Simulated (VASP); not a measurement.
# Hg2Bi4SeS8 (a cell with a defect) in VASP: single point with BLYP

Aim: the single point of Hg2Bi4SeS8 (a cell with a defect) with BLYP.

All numbers are computed with VASP 6.6.1; they aren't measurements. Logs are shortened: lines on timing, memory, paths and dates and some standing lists are left out, and cuts for length are marked.

### Step 1. The cell of the first run

The cell holds a defect, 15 atoms: a = 4.150 Å, b = 7.513 Å, c = 12.816 Å, α = 92.08°, β = 82.27°, γ = 106.22°.

### Step 2. Single point, BLYP

INCAR

```
  AGGAC = 1.0
  AGGAX = 1.0
  ALDAC = 0.0
  ALDAX = 1.0
  ALGO = Normal
  EDIFF = 1E-6
  ENCUT = 400
  GGA = B5
  GGA_COMPAT = F
  ISIF = 2
  ISMEAR = 1
  LASPH = T
  LCHARG = T
  LELF = T
  LREAL = F
  LVHAR = T
  LWAVE = F
  NBANDS = 82
  NELM = 120
  PREC = Accurate
  SIGMA = 0.0235
```

KPOINTS

```
Automatic mesh
0
Gamma
  5 3 2
  0.5 0.5 0
```

POSCAR

```
Hg2Bi4SeS8
1.0
   -0.0063300000      4.1491980000      0.0577310000
    7.2158230000     -2.0856450000     -0.1673570000
   -0.2295480000      1.9001110000    -12.6725550000
Hg Bi S Se
2 4 8 1
Direct
    0.9610400000      0.0148130000      0.0109060000
    0.0120830000      0.5305540000      0.5037120000
    0.2162470000      0.1018590000      0.6469760000
    0.8496690000      0.9311220000      0.3533880000
    0.2956980000      0.5292310000      0.8638440000
    0.6893740000      0.4495180000      0.1611940000
    0.6950510000      0.3423970000      0.9165380000
    0.3004950000      0.6796220000      0.0525350000
    0.9660530000      0.8301480000      0.8436300000
    0.9884880000      0.1497910000      0.1667430000
    0.6573950000      0.8355750000      0.5721740000
    0.3155580000      0.1614020000      0.4423540000
    0.8603190000      0.3241130000      0.6741060000
    0.1544280000      0.6314370000      0.3123450000
    0.9005380000      0.6432010000      0.6884970000
```

Potentials or basis: VASP PAW PBE potentials, release 64 (Hg, Bi_d, S, Se).

Run with:

```sh
$ cat potpaw_PBE.64/Hg/POTCAR potpaw_PBE.64/Bi_d/POTCAR potpaw_PBE.64/S/POTCAR potpaw_PBE.64/Se/POTCAR > POTCAR
$ mpirun -np 1 vasp_std > vasp.out
```

OUTCAR:

```text
EDIFF = 1E-6
   ENCUT = 400
   GGA = B5
   ISIF = 2
   ISMEAR = 1
   LASPH = T
   LREAL = F
   NELM = 120
   PREC = Accurate

 ion  position               nearest neighbor table
   1  0.961  0.015  0.011-  10 2.21   9 2.51   8 3.16   7 3.29   8 3.30
   2  0.012  0.531  0.504-  15 2.51  14 2.54  13 2.63  11 3.09  11 3.20   4 3.89
   3  0.216  0.102  0.647-  13 2.51  12 2.63  13 2.79  11 2.86  11 3.12   9 3.18
   4  0.850  0.931  0.353-  12 2.57  10 2.85  11 2.87  14 2.88  14 3.22  12 3.24   2 3.89
   5  0.296  0.529  0.864-   7 2.51   7 2.62   8 2.63   9 2.99   9 3.04  15 3.08  15 3.22  13 3.30

   6  0.689  0.450  0.161-   8 2.85  10 2.87  14 2.95  10 3.14   8 3.14   7 3.21  14 3.30
   7  0.695  0.342  0.917-   5 2.51   5 2.62   6 3.21   1 3.29
   8  0.300  0.680  0.053-   5 2.63   6 2.85   6 3.14   1 3.16   1 3.30
   9  0.966  0.830  0.844-  15 2.39   1 2.51   5 2.99   5 3.04   3 3.18
  10  0.988  0.150  0.167-   1 2.21   4 2.85   6 2.87   6 3.14
  11  0.657  0.836  0.572-  15 2.59   3 2.86   4 2.87   2 3.09   3 3.12   2 3.20
  12  0.316  0.161  0.442-   4 2.57   3 2.63   4 3.24
  13  0.860  0.324  0.674-  15 2.36   3 2.51   2 2.63   3 2.79   5 3.30
  14  0.154  0.631  0.312-   2 2.54   4 2.88   6 2.95   4 3.22   6 3.30
  15  0.901  0.643  0.688-  13 2.36   9 2.39   2 2.51  11 2.59   5 3.08   5 3.22

  LATTYP: Found a triclinic cell.
 ALAT       =     4.1496044366
 B/A-ratio  =     1.8105477480
 C/A-ratio  =     3.0885521048
 COS(alpha) =     0.0363331301
 COS(beta)  =     0.1345141242
 COS(gamma) =     0.2793505255

  Lattice vectors:

 A1 = (   0.0063300000,  -4.1491980000,  -0.0577310000)
 A2 = (   7.2158230000,  -2.0856450000,  -0.1673570000)
 A3 = (   0.2295480000,  -1.9001110000,  12.6725550000)

Analysis of symmetry for initial positions (statically):
=====================================================================
 Subroutine PRICEL returns:
 Original cell was already a primitive cell.

 Routine SETGRP: Setting up the symmetry group for a
 triclinic supercell.

 Subroutine GETGRP returns: Found  1 space group operations
 (whereof  1 operations were pure point group operations)
 out of a pool of  2 trial point group operations.

The static configuration has the point symmetry C_1 .

Analysis of symmetry for dynamics (positions and initial velocities):
=====================================================================
 Subroutine PRICEL returns:
 Original cell was already a primitive cell.

 Routine SETGRP: Setting up the symmetry group for a
 triclinic supercell.

 Subroutine GETGRP returns: Found  1 space group operations
 (whereof  1 operations were pure point group operations)
 out of a pool of  2 trial point group operations.

The dynamic configuration has the point symmetry C_1 .

 Subroutine INISYM returns: Found  1 space group operations
 (whereof  1 operations are pure point group operations),
 and found     1 'primitive' translations

----------------------------------------------------------------------------------------

                                     Primitive cell

  volume of cell :     380.1687

  direct lattice vectors                    reciprocal lattice vectors
    -0.006330000  4.149198000  0.057731000     0.070359409  0.240633490  0.034805884
     7.215823000 -2.085645000 -0.167357000     0.138598022  0.000245863 -0.002473671
    -0.229548000  1.900111000-12.672555000    -0.001509832  0.001092981 -0.078719456

  length of vectors
     4.149604437  7.513056968 12.816269517     0.253113359  0.138620313  0.078741520

  position of ions in fractional coordinates (direct lattice)
     0.961040000  0.014813000  0.010906000
     0.012083000  0.530554000  0.503712000
     0.216247000  0.101859000  0.646976000
     0.849669000  0.931122000  0.353388000
     0.295698000  0.529231000  0.863844000
     0.689374000  0.449518000  0.161194000
     0.695051000  0.342397000  0.916538000
     0.300495000  0.679622000  0.052535000
     0.966053000  0.830148000  0.843630000
[... 31 lines left out ...]
 generate k-points for:    5    3    2

 Generating k-lattice:

  Cartesian coordinates                     Fractional coordinates (reciprocal lattice)
     0.014071882  0.048126698  0.006961177     0.200000000 -0.000000000  0.000000000
     0.046199341  0.000081954 -0.000824557     0.000000000  0.333333333  0.000000000
    -0.000754916  0.000546491 -0.039359728     0.000000000  0.000000000  0.500000000

  Length of vectors
     0.050622672  0.046206771  0.039370760

  Shift w.r.t. Gamma in fractional coordinates (k-lattice)
     0.500000000  0.500000000  0.000000000

 Subroutine IBZKPT returns following result:
 ===========================================

 Found     16 irreducible k-points:

 Following reciprocal coordinates:
            Coordinates               Weight
  0.100000  0.166667 -0.000000      2.000000
  0.300000  0.166667 -0.000000      2.000000
  0.500000  0.166667 -0.000000      2.000000
 -0.300000  0.166667  0.000000      2.000000
 -0.100000  0.166667  0.000000      2.000000
  0.100000  0.500000 -0.000000      2.000000
[... 8 lines left out ...]
  0.300000  0.500000  0.500000      2.000000
  0.500000  0.500000  0.500000      1.000000
   k-points           NKPTS =     16   k-points in BZ     NKDIM =     16   number of bands    NBANDS=     82
   number of dos      NEDOS =    301   number of ions     NIONS =     15
   total plane-waves  NPLWV = 117600
   dimension x,y,z NGX =    28 NGY =   50 NGZ =   84
   dimension x,y,z NGXF=    56 NGYF=  100 NGZF=  168
   ions per type =               2   4   8   1
   NGX,Y,Z   is equivalent  to a cutoff of  11.22, 11.06, 10.90 a.u.
   NGXF,Y,Z  is equivalent  to a cutoff of  22.44, 22.13, 21.79 a.u.
 SYSTEM =  unknown system
   PREC   = accura    normal or accurate (medium, high low for compatibility)
   ISTART =      0    job   : 0-new  1-cont  2-samecut
   ICHARG =      2    charge: 1-file 2-atom 10-const
   ISPIN  =      1    spin polarized calculation?
   LNONCOLLINEAR =      F non collinear calculations
   LSORBIT =      F    spin-orbit coupling
   LASPH  =      T    aspherical Exc in radial PAW
   ENCUT  =  400.0 eV  29.40 Ry    5.42 a.u.   6.77 12.25 20.90*2*pi/ulx,y,z
   NELM   =    120;   NELMIN=  2; NELMDL= -5     # of ELM steps
   EDIFF  = 0.1E-05   stopping-criterion for ELM
   LREAL  =      F    real-space projection
   EDIFFG = 0.1E-04   stopping-criterion for IOM
   NSW    =      0    number of steps for IOM
   IBRION =     -1    ionic relax: 0-MD 1-quasi-New 2-CG
   NFREE  =      0    steps in history (QN), initial steepest desc. (CG)
   ISIF   =      2    stress and relaxation
   ISYM   =      2    0-nonsym 1-usesym 2-fastsym
   POTIM  = 0.5000    time-step for ionic-motion
   TEBEG  =    0.0;   TEEND  =   0.0 temperature during run
   PSTRESS=    0.0 pullay stress
   NELECT =     138.0000    total number of electrons
   NUPDOWN=      -1.0000    fix difference up-down
   EMIN   =  10.00;   EMAX   =-10.00  energy-range for DOS
   EFERMI =   0.00;   METHOD = LEGACY
   ISMEAR =     1;   SIGMA  =   0.02  broadening in eV -4-tet -1-fermi 0-gaus
   EFERMI_NEDOS =   21; number of points for ismear=-14 and -15
   IALGO  =     38    algorithm
   IMIX   =      4    mixing-type and parameters
     AMIX     =   0.40;   BMIX     =  1.00
     AMIX_MAG =   1.60;   BMIX_MAG =  1.00
  volume/ion in A,a.u.               =      25.34       171.03
  Fermi-wavevector in a.u.,A,eV,Ry     =   1.167820  2.206859 18.555658  1.363802
  Thomas-Fermi vector in A             =   2.304315
   LORBIT       =      0    0 simple, 1 ext, 2 COOP (PROOUT), +10 PAW based schemes
   GGA     = B5    functional components
   LHFCALC =     F    Hartree Fock is set to
   AEXX    =    0.0000 exact exchange contribution
   IVDW    =     0    specifies the selected vdW correction
   LEPSILON=     F    determine dielectric tensor
   LRPA    =     F    only Hartree local field effects (RPA)
 non-spin polarized calculation
 Methfessel and Paxton  Order N= 1 SIGMA  =   0.02
  energy-cutoff  :      400.00
  volume of cell :      380.17
 maximum number of plane-waves:      6928
   NGX = 13   NGY = 25   NGZ = 41

 number of electron     138.0000000 magnetization

 Free energy of the ion-electron system (eV)
  ---------------------------------------------------
  ext. energy  EPLUGINS =         0.00000000
  ---------------------------------------------------
  free energy    TOTEN  =       -42.70588969 eV

  energy without entropy =      -42.70582195  energy(sigma->0) =      -42.70586711

 E-fermi :   5.5113     XC(G=0):  -8.9771

 val. band max:        5.4907412304   @ k =   0.3000   0.5000   0.5000
 cond. band min:       5.5125431861   @ k =   0.1000   0.5000   0.5000
 fundamental gap:      0.0218019556
 Fermi energy:         5.5112711684

 k-point     1 :       0.1000    0.1667   -0.0000
  band No.  band energies     occupation
      1     -18.3001      2.00000
      2     -18.2951      2.00000
      3     -18.2752      2.00000
      4     -18.2668      2.00000
      5     -18.2566      2.00000
      6     -18.2070      2.00000
[... 1333 lines left out ...]
     80       8.6388      0.00000
     81       8.8810      0.00000
 [bands above 81 left out]

------------------------ aborting loop because EDIFF is reached ----------------------------------------

  FORCE on cell =-STRESS in cart. coord.  units (eV):
  Direction    XX          YY          ZZ          XY          YZ          ZX
  --------------------------------------------------------------------------------------
  -------------------------------------------------------------------------------------
  Total       24.4030725     17.6120164     24.8769219     -0.7033612      1.8202442     -1.4959874
  in kB      102.8439364     74.2238133    104.8409202     -2.9642348      7.6712094     -6.3046666
  external PRESSURE =      93.9695567 kB  Pullay stress =       0.0000000 kB

 VOLUME and BASIS-vectors are now :
 -----------------------------------------------------------------------------
  energy-cutoff  :      400.00
  volume of cell :      380.17
      direct lattice vectors                 reciprocal lattice vectors
    -0.006330000  4.149198000  0.057731000     0.070359409  0.240633490  0.034805884
     7.215823000 -2.085645000 -0.167357000     0.138598022  0.000245863 -0.002473671
    -0.229548000  1.900111000-12.672555000    -0.001509832  0.001092981 -0.078719456

 POSITION                                       TOTAL-FORCE (eV/Angst)
 -----------------------------------------------------------------------------------
      0.09830      3.97737     -0.08520        -1.643277     -0.215275      3.151956
      3.71268     -0.09930     -6.47141         0.009572      0.224932      2.319481
      0.58512      1.91414     -8.20340        -1.977326      0.866454      0.136345
      6.63231      2.25493     -4.58511        -0.194677     -0.468346     -0.777623
      3.61867      1.76452    -11.01861         1.617239      0.406450     -0.073212
      3.20228      2.22910     -2.07817         0.370527      0.122864      1.009093
      2.25589      3.91131    -11.63205        -2.056565     -0.571623     -1.801341
      4.89007     -0.07081     -0.76214        -0.527111     -0.118896     -1.151512
      5.79043      3.87994    -10.77411         1.552694      0.274999     -1.274386
      1.03633      4.10585     -2.08106         1.873108      0.189179     -2.864053
      5.89386      2.07214     -7.35279         0.932738     -0.418453      0.147622
      1.06111      1.81321     -5.61455         0.891469      0.875441      1.169633
      2.17856      4.17453     -8.54722        -0.905978     -0.262839     -0.537265
      4.48366     -0.08271     -4.05497        -0.055201     -0.077426     -0.114702
      4.47748      3.70324     -8.78067         0.112788     -0.827462      0.659964
 -----------------------------------------------------------------------------------
    total drift:                               -0.000838      0.000987      0.000994

  FREE ENERGIE OF THE ION-ELECTRON SYSTEM (eV)
  ---------------------------------------------------
  free  energy   TOTEN  =       -42.7058896854 eV

  energy  without entropy=      -42.7058219477  energy(sigma->0) =      -42.70586711
```

It took 3.6 min on 1 thread of AMD EPYC 9R45 (Zen 5), shared host; peak memory 0.46 GiB.

Results:

```
Free energy            : -42.7059 eV
Pressure               : 9.4 GPa
Largest force          : 3.561 eV/Å
Band gap on the k mesh : zero (bands 69 and 70 overlap by 0.12 eV)
```

Forces in eV/Å, atoms in the order of the input:
```
Hg  -1.643 -0.215  3.152
Hg   0.010  0.225  2.319
Bi  -1.977  0.866  0.136
Bi  -0.195 -0.468 -0.778
Bi   1.617  0.406 -0.073
Bi   0.371  0.123  1.009
S   -2.057 -0.572 -1.801
S   -0.527 -0.119 -1.152
S    1.553  0.275 -1.274
S    1.873  0.189 -2.864
S    0.933 -0.418  0.148
S    0.891  0.875  1.170
S   -0.906 -0.263 -0.537
S   -0.055 -0.077 -0.115
Se   0.113 -0.827  0.660
```

Caveat: the PAW data sets were made with another functional, which shifts forces and pressure a little; spin-orbit coupling is left out, which moves the levels of the heavy elements.
